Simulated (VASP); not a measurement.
# Hf2Mg (Fd-3m) in VASP: a series of runs

Runs on Hf2Mg. Level: PBE. Tasks: single point, relaxation of cell and atoms.

Everything below comes from runs of VASP 6.6.1. Logs are shortened: lines on timing, memory, paths and dates and some standing lists are left out, and cuts for length are marked.

## (1) The cell of the first run

The structure is cubic, space group Fd-3m (No. 227). The conventional cell has a = 12.247 Å, b = 12.247 Å, c = 12.247 Å, α = 90.00°, β = 90.00°, γ = 90.00°. Mg (site symmetry -43m) has 4 Hf at 2.65 Å within 3.5 Å. Within 3.5 Å of Hf (site symmetry -3m) lie 2 Mg at 2.65 Å.

## (2) Single point, PBE

File INCAR:

```
PREC = Accurate
ENCUT = 600
EDIFF = 1E-6
ISMEAR = 0
SIGMA = 0.1
LREAL = False
LASPH = True
NELM = 120
ALGO = Normal
ISIF = 2
LWAVE = False
LCHARG = True
GGA = PE
LELF = True
LVHAR = True
NBANDS = 31
GGA_COMPAT = False
```

File KPOINTS:

```
Automatic mesh
0
Gamma
  4 4 4
```

File POSCAR:

```
Hf2Mg
1.0
    0.0000000000      6.1234052011      6.1234052011
    6.1234052011      0.0000000000      6.1234052011
    6.1234052011      6.1234052011      0.0000000000
Mg Hf
2 4
Direct
    0.5000000000      0.5000000000      0.5000000000
    0.7500000000      0.7500000000      0.7500000000
    0.6250000000      0.6250000000      0.6250000000
    0.1250000000      0.6250000000      0.6250000000
    0.6250000000      0.6250000000      0.1250000000
    0.6250000000      0.1250000000      0.6250000000
```

Potentials or basis: VASP PAW PBE potentials, release 64 (Mg, Hf_pv).

Started as:

```sh
$ cat potpaw_PBE.64/Mg/POTCAR potpaw_PBE.64/Hf_pv/POTCAR > POTCAR
$ mpirun -np 1 vasp_std > vasp.out
```

OUTCAR:

```text
PREC = Accurate
   ENCUT = 600
   EDIFF = 1E-6
   ISMEAR = 0
   LREAL = False
   LASPH = True
   NELM = 120
   ISIF = 2
   GGA = PE

 ion  position               nearest neighbor table
   1  0.500  0.500  0.500-   3 2.65   4 2.65   5 2.65   6 2.65
   2  0.750  0.750  0.750-   3 2.65   4 2.65   5 2.65   6 2.65
   3  0.625  0.625  0.625-   1 2.65   2 2.65
   4  0.125  0.625  0.625-   1 2.65   2 2.65
   5  0.625  0.625  0.125-   1 2.65   2 2.65
   6  0.625  0.125  0.625-   1 2.65   2 2.65

  LATTYP: Found a face centered cubic cell.
 ALAT       =    12.2468104022

  Lattice vectors:

 A1 = (   0.0000000000,   6.1234052011,   6.1234052011)
 A2 = (   6.1234052011,   0.0000000000,   6.1234052011)
 A3 = (   6.1234052011,   6.1234052011,   0.0000000000)

Analysis of symmetry for initial positions (statically):
=====================================================================
 Subroutine PRICEL returns:
 Original cell was already a primitive cell.

 Routine SETGRP: Setting up the symmetry group for a
 face centered cubic supercell.

 Subroutine GETGRP returns: Found 48 space group operations
 (whereof 24 operations were pure point group operations)
 out of a pool of 48 trial point group operations.

The static configuration has the point symmetry T_d .
 The point group associated with its full space group is O_h .

Analysis of symmetry for dynamics (positions and initial velocities):
=====================================================================
 Subroutine PRICEL returns:
 Original cell was already a primitive cell.

 Routine SETGRP: Setting up the symmetry group for a
 face centered cubic supercell.

 Subroutine GETGRP returns: Found 48 space group operations
 (whereof 24 operations were pure point group operations)
 out of a pool of 48 trial point group operations.

The dynamic configuration has the point symmetry T_d .
 The point group associated with its full space group is O_h .

 Subroutine INISYM returns: Found 48 space group operations
 (whereof 24 operations are pure point group operations),
 and found     1 'primitive' translations

----------------------------------------------------------------------------------------

                                     Primitive cell

  volume of cell :     459.2075

  direct lattice vectors                    reciprocal lattice vectors
     0.000000000  6.123405201  6.123405201    -0.081653914  0.081653914  0.081653914
     6.123405201  0.000000000  6.123405201     0.081653914 -0.081653914  0.081653914
     6.123405201  6.123405201  0.000000000     0.081653914  0.081653914 -0.081653914

  length of vectors
     8.659802683  8.659802683  8.659802683     0.141428727  0.141428727  0.141428727

  position of ions in fractional coordinates (direct lattice)
     0.500000000  0.500000000  0.500000000
     0.750000000  0.750000000  0.750000000
     0.625000000  0.625000000  0.625000000
     0.125000000  0.625000000  0.625000000
     0.625000000  0.625000000  0.125000000
     0.625000000  0.125000000  0.625000000

  ion indices of the primitive-cell ions
   primitive index   ion index
                 1           1
                 2           2
                 3           3
                 4           4
                 5           5
                 6           6

----------------------------------------------------------------------------------------

 KPOINTS: Automatic mesh

Automatic generation of k-mesh.
 Grid dimensions read from file:
 generate k-points for:    4    4    4

 Generating k-lattice:

  Cartesian coordinates                     Fractional coordinates (reciprocal lattice)
    -0.020413478  0.020413478  0.020413478     0.250000000  0.000000000  0.000000000
     0.020413478 -0.020413478  0.020413478     0.000000000  0.250000000  0.000000000
     0.020413478  0.020413478 -0.020413478     0.000000000  0.000000000  0.250000000

  Length of vectors
     0.035357182  0.035357182  0.035357182

  Shift w.r.t. Gamma in fractional coordinates (k-lattice)
     0.000000000  0.000000000  0.000000000

 Subroutine IBZKPT returns following result:
 ===========================================

 Found      8 irreducible k-points:

 Following reciprocal coordinates:
            Coordinates               Weight
  0.000000  0.000000  0.000000      1.000000
  0.250000  0.000000  0.000000      8.000000
  0.500000  0.000000  0.000000      4.000000
  0.250000  0.250000  0.000000      6.000000
  0.500000  0.250000  0.000000     24.000000
 -0.250000  0.250000  0.000000     12.000000
  0.500000  0.500000  0.000000      3.000000
 -0.250000  0.500000  0.250000      6.000000
   k-points           NKPTS =      8   k-points in BZ     NKDIM =      8   number of bands    NBANDS=     31
   number of dos      NEDOS =    301   number of ions     NIONS =      6
   total plane-waves  NPLWV = 343000
   dimension x,y,z NGX =    70 NGY =   70 NGZ =   70
   dimension x,y,z NGXF=   140 NGYF=  140 NGZF=  140
   ions per type =               2   4
   NGX,Y,Z   is equivalent  to a cutoff of  13.44, 13.44, 13.44 a.u.
   NGXF,Y,Z  is equivalent  to a cutoff of  26.88, 26.88, 26.88 a.u.
 SYSTEM =  unknown system
   PREC   = accura    normal or accurate (medium, high low for compatibility)
   ISTART =      0    job   : 0-new  1-cont  2-samecut
   ICHARG =      2    charge: 1-file 2-atom 10-const
   ISPIN  =      1    spin polarized calculation?
   LNONCOLLINEAR =      F non collinear calculations
   LSORBIT =      F    spin-orbit coupling
   LASPH  =      T    aspherical Exc in radial PAW
   ENCUT  =  600.0 eV  44.10 Ry    6.64 a.u.  17.30 17.30 17.30*2*pi/ulx,y,z
   NELM   =    120;   NELMIN=  2; NELMDL= -5     # of ELM steps
   EDIFF  = 0.1E-05   stopping-criterion for ELM
   LREAL  =      F    real-space projection
   EDIFFG = 0.1E-04   stopping-criterion for IOM
   NSW    =      0    number of steps for IOM
   IBRION =     -1    ionic relax: 0-MD 1-quasi-New 2-CG
   NFREE  =      0    steps in history (QN), initial steepest desc. (CG)
   ISIF   =      2    stress and relaxation
   ISYM   =      2    0-nonsym 1-usesym 2-fastsym
   POTIM  = 0.5000    time-step for ionic-motion
   TEBEG  =    0.0;   TEEND  =   0.0 temperature during run
   PSTRESS=    0.0 pullay stress
   NELECT =      44.0000    total number of electrons
   NUPDOWN=      -1.0000    fix difference up-down
   EMIN   =  10.00;   EMAX   =-10.00  energy-range for DOS
   EFERMI =   0.00;   METHOD = LEGACY
   ISMEAR =     0;   SIGMA  =   0.10  broadening in eV -4-tet -1-fermi 0-gaus
   EFERMI_NEDOS =   21; number of points for ismear=-14 and -15
   IALGO  =     38    algorithm
   IMIX   =      4    mixing-type and parameters
     AMIX     =   0.40;   BMIX     =  1.00
     AMIX_MAG =   1.60;   BMIX_MAG =  1.00
  volume/ion in A,a.u.               =      76.53       516.48
  Fermi-wavevector in a.u.,A,eV,Ry     =   0.749128  1.415647  7.635492  0.561193
  Thomas-Fermi vector in A             =   1.845576
   LORBIT       =      0    0 simple, 1 ext, 2 COOP (PROOUT), +10 PAW based schemes
   GGA     = PE    functional components
   LHFCALC =     F    Hartree Fock is set to
   AEXX    =    0.0000 exact exchange contribution
   IVDW    =     0    specifies the selected vdW correction
   LEPSILON=     F    determine dielectric tensor
   LRPA    =     F    only Hartree local field effects (RPA)
 non-spin polarized calculation
 Gauss-broadening in eV      SIGMA  =   0.10
  energy-cutoff  :      600.00
  volume of cell :      459.21
 maximum number of plane-waves:     15400
 NGX is ok and might be reduce to    70

 number of electron      43.9999993 magnetization

 Free energy of the ion-electron system (eV)
  ---------------------------------------------------
  ext. energy  EPLUGINS =         0.00000000
  ---------------------------------------------------
  free energy    TOTEN  =       -21.09437081 eV

  energy without entropy =      -21.00195704  energy(sigma->0) =      -21.04816393

 E-fermi :  -1.1590     XC(G=0):  -5.2386

 val. band max:       -1.1856093480   @ k =   0.2500   0.0000   0.0000
 cond. band min:      -1.1480226262   @ k =   0.5000   0.2500   0.0000
 fundamental gap:      0.0375867218
 Fermi energy:        -1.1590160744

 k-point     1 :       0.0000    0.0000    0.0000
  band No.  band energies     occupation
      1     -33.6999      2.00000
      2     -33.6999      2.00000
      3     -33.6990      2.00000
      4     -33.6990      2.00000
      5     -33.6990      2.00000
      6     -33.6940      2.00000
[... 23 lines left out ...]
     30      -0.2045      0.00000
     31      -0.2006      0.00000

 k-point     2 :       0.2500    0.0000    0.0000
  band No.  band energies     occupation
      1     -33.6997      2.00000
      2     -33.6997      2.00000
      3     -33.6990      2.00000
      4     -33.6985      2.00000
      5     -33.6985      2.00000
      6     -33.6947      2.00000
[... 23 lines left out ...]
     30      -0.3735      0.00000
     31      -0.3734      0.00000

 k-point     3 :       0.5000    0.0000    0.0000
  band No.  band energies     occupation
      1     -33.6996      2.00000
      2     -33.6996      2.00000
      3     -33.6990      2.00000
      4     -33.6973      2.00000
      5     -33.6973      2.00000
      6     -33.6960      2.00000
[... 23 lines left out ...]
     30      -0.5439      0.00000
     31      -0.5439      0.00000

 k-point     4 :       0.2500    0.2500    0.0000
  band No.  band energies     occupation
      1     -33.6998      2.00000
      2     -33.6991      2.00000
      3     -33.6990      2.00000
      4     -33.6985      2.00000
      5     -33.6985      2.00000
      6     -33.6949      2.00000
[... 23 lines left out ...]
     30      -0.3631      0.00000
     31      -0.2978      0.00000

 k-point     5 :       0.5000    0.2500    0.0000
  band No.  band energies     occupation
      1     -33.6995      2.00000
      2     -33.6992      2.00000
      3     -33.6989      2.00000
      4     -33.6976      2.00000
      5     -33.6973      2.00000
      6     -33.6961      2.00000
[... 23 lines left out ...]
     30      -0.5553      0.00000
     31      -0.4497      0.00000

 k-point     6 :      -0.2500    0.2500    0.0000
  band No.  band energies     occupation
      1     -33.6995      2.00000
      2     -33.6992      2.00000
      3     -33.6991      2.00000
      4     -33.6982      2.00000
      5     -33.6973      2.00000
      6     -33.6960      2.00000
[... 23 lines left out ...]
     30      -0.4939      0.00000
     31      -0.4704      0.00000

 k-point     7 :       0.5000    0.5000    0.0000
  band No.  band energies     occupation
      1     -33.6994      2.00000
      2     -33.6994      2.00000
      3     -33.6977      2.00000
      4     -33.6977      2.00000
      5     -33.6969      2.00000
      6     -33.6969      2.00000
[... 23 lines left out ...]
     30      -0.7158      0.00000
     31      -0.4374      0.00000

 k-point     8 :      -0.2500    0.5000    0.2500
  band No.  band energies     occupation
      1     -33.6993      2.00000
      2     -33.6993      2.00000
      3     -33.6981      2.00000
      4     -33.6981      2.00000
      5     -33.6966      2.00000
      6     -33.6966      2.00000
[... 23 lines left out ...]
     30      -0.5638      0.00000
     31      -0.4096      0.00000

------------------------ aborting loop because EDIFF is reached ----------------------------------------

  FORCE on cell =-STRESS in cart. coord.  units (eV):
  Direction    XX          YY          ZZ          XY          YZ          ZX
  --------------------------------------------------------------------------------------
  -------------------------------------------------------------------------------------
  Total        0.3709096      0.3709096      0.3709096      0.0000000      0.0000000     -0.0000000
  in kB        1.2941056      1.2941056      1.2941056      0.0000000      0.0000000     -0.0000000
  external PRESSURE =       1.2941056 kB  Pullay stress =       0.0000000 kB

 VOLUME and BASIS-vectors are now :
 -----------------------------------------------------------------------------
  energy-cutoff  :      600.00
  volume of cell :      459.21
      direct lattice vectors                 reciprocal lattice vectors
     0.000000000  6.123405201  6.123405201    -0.081653914  0.081653914  0.081653914
     6.123405201  0.000000000  6.123405201     0.081653914 -0.081653914  0.081653914
     6.123405201  6.123405201  0.000000000     0.081653914  0.081653914 -0.081653914

 POSITION                                       TOTAL-FORCE (eV/Angst)
 -----------------------------------------------------------------------------------
      6.12341      6.12341      6.12341         0.000000      0.000000      0.000000
      9.18511      9.18511      9.18511        -0.000000     -0.000000     -0.000000
      7.65426      7.65426      7.65426        -0.000000      0.000000      0.000000
      7.65426      4.59255      4.59255        -0.000000      0.000000      0.000000
      4.59255      4.59255      7.65426        -0.000000      0.000000      0.000000
      4.59255      7.65426      4.59255        -0.000000      0.000000      0.000000
 -----------------------------------------------------------------------------------
    total drift:                               -0.000000     -0.000000     -0.000000

  FREE ENERGIE OF THE ION-ELECTRON SYSTEM (eV)
  ---------------------------------------------------
  free  energy   TOTEN  =       -21.0943708078 eV

  energy  without entropy=      -21.0019570435  energy(sigma->0) =      -21.04816393
```

It took 6.5 min on 1 thread of Intel Xeon 8481C, shared host; peak memory 0.73 GiB.

Results:

| Item | Value |
| --- | --- |
| Free energy | -21.0944 eV |
| Pressure | 0.1 GPa |
| Band gap on the k mesh | zero (bands 22 and 23 overlap by 0.09 eV) |

Levels at points of the mesh, in eV from the Fermi level:
| k point | band 19 | band 20 | band 21 | band 22 | band 23 | band 24 | band 25 | band 26 |
| --- | --- | --- | --- | --- | --- | --- | --- | --- |
| (0.00, 0.00, 0.00) | -0.30 | -0.30 | -0.05 | -0.05 | -0.05 | 0.42 | 0.42 | 0.42 |
| (0.50, 0.00, 0.00) | -0.43 | -0.33 | -0.33 | -0.08 | -0.08 | 0.26 | 0.26 | 0.26 |
| (0.50, 0.50, 0.00) | -0.62 | -0.62 | -0.12 | -0.12 | 0.15 | 0.15 | 0.23 | 0.23 |

Caveat: spin-orbit coupling is left out, which moves the levels of the heavy elements.

## (3) Single point, PBE

This run uses another cell than the first one, of 25.95 Å³/atom.

File INCAR:

```
ALGO = Normal
EDIFF = 1E-6
ENCUT = 600
GGA = PE
GGA_COMPAT = False
ISIF = 2
ISMEAR = 0
LASPH = True
LCHARG = True
LELF = True
LREAL = False
LVHAR = True
LWAVE = False
NBANDS = 31
NELM = 120
PREC = Accurate
SIGMA = 0.1
```

File KPOINTS:

```
k-points
0
Gamma
  4 4 4
```

POSCAR: that of step 2 with these lines changed.

```diff
@@ -2,5 +2,5 @@
 1.0
-    0.0000000000      6.1234052011      6.1234052011
-    6.1234052011      0.0000000000      6.1234052011
-    6.1234052011      6.1234052011      0.0000000000
+    0.0000000000      4.2698709020      4.2698709020
+    4.2698709020      0.0000000000      4.2698709020
+    4.2698709020      4.2698709020      0.0000000000
 Mg Hf
```

Potentials or basis: VASP PAW PBE potentials, release 64 (Mg, Hf_pv).

Started as:

```sh
$ cat potpaw_PBE.64/Mg/POTCAR potpaw_PBE.64/Hf_pv/POTCAR > POTCAR
$ mpirun -np 1 vasp_std > vasp.out
```

Wall time 54 s (1 thread of Intel Xeon 8481C, shared host); peak memory 0.33 GiB.

The run converged. Its results:

```yaml
Free_energy: 8.9315 eV
Pressure: 73.0 GPa
```

Levels at points of the mesh, in eV from the Fermi level:
```csv
k point,band 19,band 20,band 21,band 22,band 23,band 24,band 25,band 26
"(0.00, 0.00, 0.00)",-1.45,-0.50,-0.50,-0.50,2.15,2.15,2.15,2.63
"(0.50, 0.00, 0.00)",-0.80,-0.58,-0.56,-0.56,0.42,0.64,0.94,0.94
"(0.50, 0.50, 0.00)",-1.20,-1.20,-0.41,-0.41,0.24,0.24,0.57,0.57
```

Caveat: atoms lie so close that the PAW spheres overlap strongly, which falsifies energies and pressures; the cell stands under pressure; spin-orbit coupling is left out, which moves the levels of the heavy elements.

(Continued in part 2 of 2.)

The gap in the log of VASP goes by the Fermi energy; the results here count the filled bands.